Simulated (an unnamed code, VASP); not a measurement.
**CrSeS: VASP beside the unnamed code**

File INCAR:

```
SYSTEM = CrSeS
PREC     = Accurate       ! precision mode
ENCUT    = 400            ! plane-wave cutoff, eV
EDIFF    = 1E-6           ! SCF threshold, eV
ISMEAR   = -1             ! smearing method
SIGMA    = 0.02           ! smearing width, eV
LREAL    = .FALSE.        ! projectors in reciprocal space
LASPH    = .TRUE.         ! aspherical terms in the spheres
NELM     = 120            ! most SCF steps
ALGO     = Normal         ! electronic algorithm
ISIF     = 2              ! what is computed and relaxed
LWAVE    = .FALSE.        ! write WAVECAR
LCHARG   = .FALSE.        ! write CHGCAR
LDIPOL   = .TRUE.       
IDIPOL   = 3            
DIPOL    = 0.5 0.5 0.297
GGA      = PE             ! functional
NBANDS   = 19             ! bands
GGA_COMPAT= .FALSE.      
NELMDL   = -8
```

KPOINTS

```
regular mesh
0
G
  12 12 1
  0 0 0
```

Contents of POSCAR:

```
CrSeS
1.0
    3.1245472748      0.0000000000      0.0000000000
   -1.5622736374      2.7059373153      0.0000000000
    0.0000000000      0.0000000000     30.2576682784
Cr S Se
1 1 1
Direct
    0.3333333333      0.6666666667      0.2994059186
    0.6666666667      0.3333333333      0.3461663648
    0.6666666667      0.3333333333      0.2467634959
```

Input for the unnamed code:

```yaml
crystal:
  lattice:
    - [3.1245472748, 0.0, 0.0]
    - [-1.5622736374, 2.7059373153, 0.0]
    - [0.0, 0.0, 30.2576682784]
  atoms:
    - { symbol: Cr, position: [0.3333333333, 0.6666666667, 0.2994059186] }
    - { symbol: S, position: [0.6666666667, 0.3333333333, 0.3461663648] }
    - { symbol: Se, position: [0.6666666667, 0.3333333333, 0.2467634959] }
  periodic: [true, true, false]
kpoints:
  mp_grid: { grid: [12, 12, 1] }
  band_path:
    path:
      - [0, 0, 0]
      - [0.5, 0, 0]
      - [0.3333333333333, 0.3333333333333, 0]
      - [0, 0, 0]
    npoints: 10
hamiltonian:
  xc: pbe
scf:
  occupations: { method: fermi_dirac, width: 0.02 }
  n_extra_bands: 4
output:
  forces: true
  stress: true
  eigenvalues: true
```

Alike in both runs: task single point; functional PBE; k mesh 12 × 12 × 1; occupations fermi-dirac, width 0.02 eV; no spin polarisation.

```csv
,VASP,unnamed code
version,VASP 6.6.1,unnamed code
potentials or method,"VASP PAW PBE potentials, release 64 (Cr_pv, S, Se)","plane waves, PAW"
plane-wave cutoff (eV),400,420
valence electrons in the cell,24,36
```

VASP gave:

```
gap on the k mesh at the Fermi level (eV) : 0.78
rms of the force components (eV/Å)        : 0.139
```

**Question.** What did the unnamed code give for the same quantities?

**Answer.** gap on the k mesh at the Fermi level (eV): 0.78; rms of the force components (eV/Å): 0.137.

Atom by atom the forces differ by 0.015 eV/Å (rms over components). The functional is the same, so the differences come from potentials, cutoffs and numerics. VASP's potentials hold 24 valence electrons a cell and the unnamed code's 36, so a difference there can come from the potentials and not from the codes.

How long it took:

|  | VASP | unnamed code |
| --- | --- | --- |
| wall time | not given | 4.5 s |
| run on | 1 core | 4 threads |
| processor | Intel Xeon 6975P-C (Granite Rapids) | Arm Neoverse V2 |
| launch command | `mpirun -np 1 vasp_std > vasp.out` | `dft run input.yaml --threads 4 --pin off --max-ram 5529MiB --backend cpu --events-out ev --progress --plain --runs-dir out` |

Each time is that of a single run on a shared host, so it is rough. A time includes anything else that the run computed. The unnamed code was a development build.
